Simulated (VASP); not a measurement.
# Rb4O (I4/mmm) in VASP: relaxation of cell and atoms with PBE

Aim: the relaxation of cell and atoms of Rb4O with PBE.

Program: VASP 6.6.1. These are calculated values, not measurements. Logs are shortened: lines on timing, memory, paths and dates and some standing lists are left out, and cuts for length are marked.

## Step 1: The cell of the first run

It takes space group I4/mmm (No. 139, tetragonal). The conventional cell has a = 7.574 Å, b = 7.574 Å, c = 6.775 Å, α = 90.00°, β = 90.00°, γ = 90.00°. Within 2.7 Å of Rb (site symmetry m2m) lie 1 O at 2.01 Å. Within 2.7 Å of O (site symmetry 4/mmm) lie 4 Rb at 2.01 Å.

The cell was generated, and may not be a known phase.

## Step 2: Relaxation of cell and atoms, PBE

INCAR reads:

```
SYSTEM = Rb4O
PREC = Accurate
ENCUT = 1340
EDIFF = 1E-7
ISMEAR = 0
SIGMA = 0.1
LREAL = .FALSE.
LASPH = .TRUE.
NELM = 120
ALGO = Normal
ISIF = 3
LWAVE = .FALSE.
LCHARG = .FALSE.
GGA = PE
IBRION = 2
NSW = 90
EDIFFG = -0.04
GGA_COMPAT = .FALSE.
NELMIN = 4
```

KPOINTS reads:

```
Automatic mesh
0
G
  4 4 4
  0 0 0
```

POSCAR reads:

```
Rb4O
1.0
   -3.7872047100      3.7872047100      3.3875875800
    3.7872047100     -3.7872047100      3.3875875800
    3.7872047100      3.7872047100     -3.3875875800
Rb O
4 1
Direct
    0.5000000000      0.2344711200      0.7344711200
    0.5000000000      0.7655288800      0.2655288800
    0.2344711200      0.5000000000      0.7344711200
    0.7655288800      0.5000000000      0.2655288800
    0.5000000000      0.5000000000      0.0000000000
```

Potentials or basis: VASP PAW PBE potentials, release 64 (Rb_sv, O_h).

Launch:

```
$ cat potpaw_PBE.64/Rb_sv/POTCAR potpaw_PBE.64/O_h/POTCAR > POTCAR
$ mpirun -np 1 vasp_std > vasp.out
```

OUTCAR:

```text
SYSTEM = Rb4O
   PREC = Accurate
   ENCUT = 1340
   EDIFF = 1E-7
   ISMEAR = 0
   LREAL = .FALSE.
   LASPH = .TRUE.
   NELM = 120
   ISIF = 3
   GGA = PE
   IBRION = 2
   NSW = 90
   EDIFFG = -0.04
   NELMIN = 4

 ion  position               nearest neighbor table
   1  0.500  0.234  0.734-   5 2.01   3 2.84   4 2.84   2 3.55   2 4.02   4 4.22   3 4.22   3 4.22
                             4 4.22   2 5.09   2 5.09   2 5.09   2 5.09
   2  0.500  0.766  0.266-   5 2.01   4 2.84   3 2.84   1 3.55   1 4.02   3 4.22   3 4.22   4 4.22
                             4 4.22   1 5.09   1 5.09   1 5.09   1 5.09
   3  0.234  0.500  0.734-   5 2.01   1 2.84   2 2.84   4 3.55   4 4.02   1 4.22   2 4.22   1 4.22
                             2 4.22   4 5.09   4 5.09   4 5.09   4 5.09
   4  0.766  0.500  0.266-   5 2.01   2 2.84   1 2.84   3 3.55   3 4.02   1 4.22   1 4.22   2 4.22
                             2 4.22   3 5.09   3 5.09   3 5.09   3 5.09
   5  0.500  0.500  0.000-   1 2.01   2 2.01   3 2.01   4 2.01

 -----------------------------------------------------------------------------
|                                                                             |
|           W    W    AA    RRRRR   N    N  II  N    N   GGGG   !!!           |
|           W    W   A  A   R    R  NN   N  II  NN   N  G    G  !!!           |
|           W    W  A    A  R    R  N N  N  II  N N  N  G       !!!           |
|           W WW W  AAAAAA  RRRRR   N  N N  II  N  N N  G  GGG   !            |
|           WW  WW  A    A  R   R   N   NN  II  N   NN  G    G                |
|           W    W  A    A  R    R  N    N  II  N    N   GGGG   !!!           |
|                                                                             |
|     The distance between some ions is very small. Please check the          |
|     nearest-neighbor list in the OUTCAR file.                               |
|     I HOPE YOU KNOW WHAT YOU ARE DOING!                                     |
|                                                                             |
 -----------------------------------------------------------------------------

  LATTYP: Found a body centered tetragonal cell.
 ALAT       =     7.5744094200
 C/A-ratio  =     0.8944823001

  Lattice vectors:

 A1 = (  -3.7872047100,   3.7872047100,   3.3875875800)
 A2 = (   3.7872047100,  -3.7872047100,   3.3875875800)
 A3 = (   3.7872047100,   3.7872047100,  -3.3875875800)

Analysis of symmetry for initial positions (statically):
=====================================================================
 Subroutine PRICEL returns:
 Original cell was already a primitive cell.

 Routine SETGRP: Setting up the symmetry group for a
 body centered tetragonal supercell.

 Subroutine GETGRP returns: Found 16 space group operations
 (whereof 16 operations were pure point group operations)
 out of a pool of 16 trial point group operations.

The static configuration has the point symmetry D_4h.

Analysis of symmetry for dynamics (positions and initial velocities):
=====================================================================
 Subroutine PRICEL returns:
 Original cell was already a primitive cell.

 Routine SETGRP: Setting up the symmetry group for a
 body centered tetragonal supercell.

 Subroutine GETGRP returns: Found 16 space group operations
 (whereof 16 operations were pure point group operations)
 out of a pool of 16 trial point group operations.

The dynamic configuration has the point symmetry D_4h.

 Subroutine INISYM returns: Found 16 space group operations
 (whereof 16 operations are pure point group operations),
 and found     1 'primitive' translations

----------------------------------------------------------------------------------------

                                     Primitive cell

  volume of cell :     194.3516

  direct lattice vectors                    reciprocal lattice vectors
    -3.787204710  3.787204710  3.387587580     0.000000000  0.132023494  0.147597660
     3.787204710 -3.787204710  3.387587580     0.132023494  0.000000000  0.147597660
     3.787204710  3.787204710 -3.387587580     0.132023494  0.132023494  0.000000000

  length of vectors
     6.337317149  6.337317149  6.337317149     0.198028463  0.198028463  0.186709416

  position of ions in fractional coordinates (direct lattice)
     0.500000000  0.234471120  0.734471120
     0.500000000  0.765528880  0.265528880
     0.234471120  0.500000000  0.734471120
     0.765528880  0.500000000  0.265528880
     0.500000000  0.500000000  0.000000000

  ion indices of the primitive-cell ions
   primitive index   ion index
                 1           1
                 2           2
[... 34 lines left out ...]
  0.500000  0.000000 -0.000000      4.000000
  0.250000  0.250000 -0.000000      8.000000
  0.500000  0.250000 -0.000000     16.000000
 -0.250000  0.250000  0.000000      4.000000
  0.500000  0.500000 -0.000000      2.000000
  0.250000  0.250000  0.250000      2.000000
 -0.250000  0.250000  0.250000      4.000000
  0.500000  0.500000  0.250000      4.000000
 -0.250000  0.500000  0.250000      8.000000
 -0.250000 -0.250000  0.250000      2.000000
  0.500000  0.500000  0.500000      1.000000
   k-points           NKPTS =     13   k-points in BZ     NKDIM =     13   number of bands    NBANDS=     25
   number of dos      NEDOS =    301   number of ions     NIONS =      5
   total plane-waves  NPLWV = 512000
   dimension x,y,z NGX =    80 NGY =   80 NGZ =   80
   dimension x,y,z NGXF=   160 NGYF=  160 NGZF=  160
   ions per type =               4   1
   NGX,Y,Z   is equivalent  to a cutoff of  20.99, 20.99, 20.99 a.u.
   NGXF,Y,Z  is equivalent  to a cutoff of  41.97, 41.97, 41.97 a.u.
 SYSTEM =  Rb4O
   PREC   = accura    normal or accurate (medium, high low for compatibility)
   ISTART =      0    job   : 0-new  1-cont  2-samecut
   ICHARG =      2    charge: 1-file 2-atom 10-const
   ISPIN  =      1    spin polarized calculation?
   LNONCOLLINEAR =      F non collinear calculations
   LSORBIT =      F    spin-orbit coupling
   LASPH  =      T    aspherical Exc in radial PAW
   ENCUT  = 1340.0 eV  98.49 Ry    9.92 a.u.  18.92 18.92 18.92*2*pi/ulx,y,z
   NELM   =    120;   NELMIN=  4; NELMDL= -5     # of ELM steps
   EDIFF  = 0.1E-06   stopping-criterion for ELM
   LREAL  =      F    real-space projection
   EDIFFG = -.4E-01   stopping-criterion for IOM
   NSW    =     90    number of steps for IOM
   IBRION =      2    ionic relax: 0-MD 1-quasi-New 2-CG
   NFREE  =      1    steps in history (QN), initial steepest desc. (CG)
   ISIF   =      3    stress and relaxation
   ISYM   =      2    0-nonsym 1-usesym 2-fastsym
   POTIM  = 0.5000    time-step for ionic-motion
   TEBEG  =    0.0;   TEEND  =   0.0 temperature during run
   PSTRESS=    0.0 pullay stress
   NELECT =      42.0000    total number of electrons
   NUPDOWN=      -1.0000    fix difference up-down
   EMIN   =  10.00;   EMAX   =-10.00  energy-range for DOS
   EFERMI =   0.00;   METHOD = LEGACY
   ISMEAR =     0;   SIGMA  =   0.10  broadening in eV -4-tet -1-fermi 0-gaus
   EFERMI_NEDOS =   21; number of points for ismear=-14 and -15
   IALGO  =     38    algorithm
   IMIX   =      4    mixing-type and parameters
     AMIX     =   0.40;   BMIX     =  1.00
     AMIX_MAG =   1.60;   BMIX_MAG =  1.00
  volume/ion in A,a.u.               =      38.87       262.31
  Fermi-wavevector in a.u.,A,eV,Ry     =   0.982416  1.856496 13.131531  0.965140
  Thomas-Fermi vector in A             =   2.113496
   LORBIT       =      0    0 simple, 1 ext, 2 COOP (PROOUT), +10 PAW based schemes
   GGA     = PE    functional components
   LHFCALC =     F    Hartree Fock is set to
   AEXX    =    0.0000 exact exchange contribution
   IVDW    =     0    specifies the selected vdW correction
   LEPSILON=     F    determine dielectric tensor
   LRPA    =     F    only Hartree local field effects (RPA)
 conjugate gradient relaxation of ions
 non-spin polarized calculation
 Gauss-broadening in eV      SIGMA  =   0.10
  energy-cutoff  :     1340.00
  volume of cell :      194.35
 maximum number of plane-waves:     21688
 NGX is ok and might be reduce to    80

--------------------------------------- Ionic step        1  -------------------------------------------

 number of electron      41.9999999 magnetization

 Free energy of the ion-electron system (eV)
  ---------------------------------------------------
  ext. energy  EPLUGINS =         0.00000000
  ---------------------------------------------------
  free energy    TOTEN  =        -3.82244831 eV

  energy without entropy =       -3.80943670  energy(sigma->0) =       -3.81594250

------------------------ aborting loop because EDIFF is reached ----------------------------------------

  FORCE on cell =-STRESS in cart. coord.  units (eV):
  Direction    XX          YY          ZZ          XY          YZ          ZX
  --------------------------------------------------------------------------------------
  -------------------------------------------------------------------------------------
  Total       33.7216777     33.7216777      2.5005333      0.0000000      0.0000000      0.0000000
  in kB      277.9915983    277.9915983     20.6136611      0.0000000      0.0000000      0.0000000
  external PRESSURE =     192.1989526 kB  Pullay stress =       0.0000000 kB
[... 98 lines left out ...]
  FREE ENERGIE OF THE ION-ELECTRON SYSTEM (eV)
  ---------------------------------------------------
  free  energy   TOTEN  =       -10.0432007434 eV

  energy  without entropy=      -10.0385789601  energy(sigma->0) =      -10.04088985

 E-fermi :   0.0080     XC(G=0):  -5.5031

 val. band max:       -0.0431658785   @ k =   0.5000   0.5000  -0.0000
 cond. band min:       0.0853663481   @ k =   0.5000   0.0000  -0.0000
 fundamental gap:      0.1285322266
 Fermi energy:         0.0080390886

 k-point     1 :       0.0000    0.0000    0.0000
  band No.  band energies     occupation
      1     -28.3460      2.00000
      2     -28.3042      2.00000
      3     -28.3042      2.00000
      4     -28.2876      2.00000
      5     -15.5192      2.00000
      6     -12.7417      2.00000
[... 353 lines left out ...]
     24       0.8194      0.00000
     25       1.2872      0.00000

[... ionic steps 4 to 15 ...]

--------------------------------------- Ionic step       16  -------------------------------------------

 number of electron      42.0000002 magnetization

------------------------ aborting loop because EDIFF is reached ----------------------------------------
[... 73 lines left out ...]
--------------------------------------- Ionic step       18  -------------------------------------------

 number of electron      42.0000001 magnetization

 Free energy of the ion-electron system (eV)
  ---------------------------------------------------
  ext. energy  EPLUGINS =         0.00000000
  ---------------------------------------------------
  free energy    TOTEN  =       -10.77524087 eV

  energy without entropy =      -10.76760749  energy(sigma->0) =      -10.77142418

 E-fermi :  -0.2442     XC(G=0):  -5.2631

 val. band max:       -0.3042019890   @ k =   0.5000   0.5000   0.5000
 cond. band min:      -0.1994085773   @ k =   0.5000   0.5000   0.2500
 fundamental gap:      0.1047934116
 Fermi energy:        -0.2441842065

 k-point     1 :       0.0000    0.0000    0.0000
  band No.  band energies     occupation
      1     -28.4452      2.00000
      2     -28.4035      2.00000
      3     -28.4035      2.00000
      4     -28.3680      2.00000
      5     -15.9183      2.00000
      6     -12.9132      2.00000
[... 385 lines left out ...]
  FREE ENERGIE OF THE ION-ELECTRON SYSTEM (eV)
  ---------------------------------------------------
  free  energy   TOTEN  =       -10.7752408674 eV

  energy  without entropy=      -10.7676074904  energy(sigma->0) =      -10.77142418

 reached required accuracy - stopping structural energy minimisation
```

Wall time 59 min (1 thread of Intel Xeon 6975P-C (Granite Rapids), shared host); peak memory 1.2 GiB.

What came out:

| Item | Value |
| --- | --- |
| Free energy | -10.7752 eV |
| Relaxed volume | 73.28 Å³/atom |
| Relaxed cell | a = 8.009 Å, b = 8.009 Å, c = 8.009 Å, α = 101.39°, β = 101.39°, γ = 127.23° |
| Space group after relaxing (to 0.1 Å) | I4/mmm (No. 139) |
| Energy gained by relaxing | 1390.6 meV/atom |
| Ionic steps | 18 |
| Pressure after relaxing | 0.0 GPa |
| Largest force after relaxing | 0.016 eV/Å |
| Band gap on the k mesh | zero (bands 21 and 22 overlap by 0.42 eV) |

Forces on the atoms (eV/Å):
```
Rb  -0.016  0.000  0.000
Rb   0.016  0.000  0.000
Rb   0.000 -0.016  0.000
Rb   0.000  0.016  0.000
O    0.000  0.000  0.000
```

Step by step:
| step | energy change (eV) | largest force (eV/Å) | pressure (GPa) | volume (Å³) |
| --- | --- | --- | --- | --- |
| 1 | 0.0000 | 7.3869 | 19.22 | 194.35 |
| 2 | -5.1927 | 1.3384 | -0.51 | 349.63 |
| 3 | -6.2208 | 0.7065 | 1.23 | 268.56 |
| 4 | -6.2185 | 0.7581 | 1.11 | 270.83 |
| 5 | -6.4030 | 0.6625 | 0.77 | 286.24 |
| 6 | -6.7462 | 0.4614 | 0.07 | 335.84 |
| 7 | -6.7958 | 0.2889 | -0.66 | 450.97 |
| 8 | -6.8641 | 0.3251 | -0.37 | 394.86 |
| 9 | -6.9108 | 0.0150 | 0.08 | 382.95 |
| 10 | -6.9116 | 0.0533 | 0.03 | 384.20 |
| 11 | -6.9153 | 0.0468 | 0.02 | 385.02 |
| 12 | -6.9247 | 0.0281 | 0.00 | 387.42 |
| 13 | -6.9358 | 0.0078 | -0.04 | 391.91 |
| 14 | -6.9306 | 0.0778 | -0.12 | 399.63 |
| 15 | -6.9377 | 0.0390 | -0.05 | 394.62 |
| 16 | -6.9458 | 0.0023 | -0.08 | 386.10 |
| 17 | -6.9501 | 0.0469 | -0.10 | 376.93 |
| 18 | -6.9528 | 0.0162 | 0.05 | 366.42 |

Final structure:
```yaml
crystal:
  lattice:
    - [-5.07319, 5.07319, 3.55921]
    - [5.07319, -5.07319, 3.55921]
    - [5.07319, 5.07319, -3.55921]
  atoms:
    - { symbol: Rb, position: [0.50000, 0.24516, 0.74516] }
    - { symbol: Rb, position: [0.50000, 0.75484, 0.25484] }
    - { symbol: Rb, position: [0.24516, 0.50000, 0.74516] }
    - { symbol: Rb, position: [0.75484, 0.50000, 0.25484] }
    - { symbol: O, position: [0.50000, 0.50000, 0.00000] }
```

Levels at points of the mesh, in eV from the Fermi level:
| k point | band 19 | band 20 | band 21 | band 22 | band 23 | band 24 |
| --- | --- | --- | --- | --- | --- | --- |
| (0.00, 0.00, 0.00) | -1.10 | -1.10 | -1.04 | 1.53 | 1.53 | 1.81 |
| (0.50, 0.00, 0.00) | -1.10 | -1.09 | -0.10 | 0.19 | 1.16 | 1.29 |
| (0.50, 0.50, 0.00) | -1.11 | -1.04 | -0.30 | -0.13 | 1.88 | 1.88 |
| (0.50, 0.50, 0.50) | -1.09 | -1.05 | -0.06 | 0.28 | 0.28 | 1.04 |

Caveat: the volume moved by over 15 % at a fixed basis, so the end points are rough.

The gap in the log of VASP goes by the Fermi energy; the results here count the filled bands.